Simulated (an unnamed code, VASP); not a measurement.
## MoS2: VASP beside the unnamed code

The input INCAR:

```
ALGO = Normal
EDIFF = 1E-7
ENCUT = 520
GGA = PS
ISIF = 2
ISMEAR = 1
LASPH = T
LCHARG = F
LREAL = F
LWAVE = F
NBANDS = 35
NELM = 100
PREC = Accurate
SIGMA = 0.152
```

Contents of KPOINTS:

```
k-points
0
Gamma
  12 12 4
```

File POSCAR:

```
MoS2
1.0
    3.2153055338      0.0000000000      0.0000000000
   -1.6076527669      2.7845362732      0.0000000000
    0.0000000000      0.0000000000     12.8649910268
Mo S
2 4
Direct
    0.3333333333      0.6666666667      0.2500000000
    0.6666666667      0.3333333333      0.7500000000
    0.3333333333      0.6666666667      0.6259932117
    0.6666666667      0.3333333333      0.1259932117
    0.3333333333      0.6666666667      0.8740067883
    0.6666666667      0.3333333333      0.3740067883
```

Input for the unnamed code:

```yaml
crystal:
  lattice:
    - [3.2153055338, 0.0, 0.0]
    - [-1.6076527669, 2.7845362732, 0.0]
    - [0.0, 0.0, 12.8649910268]
  atoms:
    - { symbol: Mo, position: [0.3333333333, 0.6666666667, 0.25] }
    - { symbol: Mo, position: [0.6666666667, 0.3333333333, 0.75] }
    - { symbol: S, position: [0.3333333333, 0.6666666667, 0.6259932117] }
    - { symbol: S, position: [0.6666666667, 0.3333333333, 0.1259932117] }
    - { symbol: S, position: [0.3333333333, 0.6666666667, 0.8740067883] }
    - { symbol: S, position: [0.6666666667, 0.3333333333, 0.3740067883] }
basis:
  ecutwfc: 420
kpoints:
  mp_grid: { grid: [12, 12, 4] }
hamiltonian:
  xc: pbesol
scf:
  occupations: { method: cold, width: 0.2 }
output:
  forces: true
  stress: true
  eigenvalues: true
```

Alike in both runs: task single point; functional PBEsol; k mesh 12 × 12 × 4; no spin polarisation.

|  | VASP | unnamed code |
| --- | --- | --- |
| version | VASP 6.6.1 | unnamed code |
| potentials or method | VASP PAW PBE potentials, release 64 (Mo_sv, S) | scalar-relativistic, plane waves, PAW |
| plane-wave cutoff (eV) | 520 | 420 |
| occupations | methfessel-paxton of order 1, width 0.152 eV | cold, width 0.2 eV |
| valence electrons in the cell | 52 | 52 |

|  | VASP | unnamed code | unnamed code less VASP |
| --- | --- | --- | --- |
| gap on the k mesh at the Fermi level (eV) | 1.02 | 1.01 | -0.013 |
| least direct gap on the mesh (eV) | 1.59 | 1.58 | -0.004 |
| pressure (GPa) | -9.2 | -9.1 | +0.01 |
| traceless stress, the component that is largest in VASP (GPa) | -0.61 | -0.59 | +0.012 |
| rms of the force components (eV/Å) | 0.498 | 0.499 | +0.0015 |

VASP's potentials were made for PBE, not for PBEsol. Atom by atom the forces differ by 0.001 eV/Å (rms over components).

How long it took:

|  | VASP | unnamed code |
| --- | --- | --- |
| wall time | not given | 4.4 s |
| run on | 1 core | 2 threads |
| processor | Intel Xeon 8259CL | AMD EPYC 7R43 (Zen 3) |
| launch command | `mpirun -np 1 vasp_std > vasp.out` | `dft run input.yaml --threads 2 --pin off --max-ram 4096MiB --backend cpu --events-out ev --progress --plain --runs-dir out` |

Each run was timed once on a shared host, so it is rough. A run may also have computed things that aren't shown. The unnamed code was a development build.
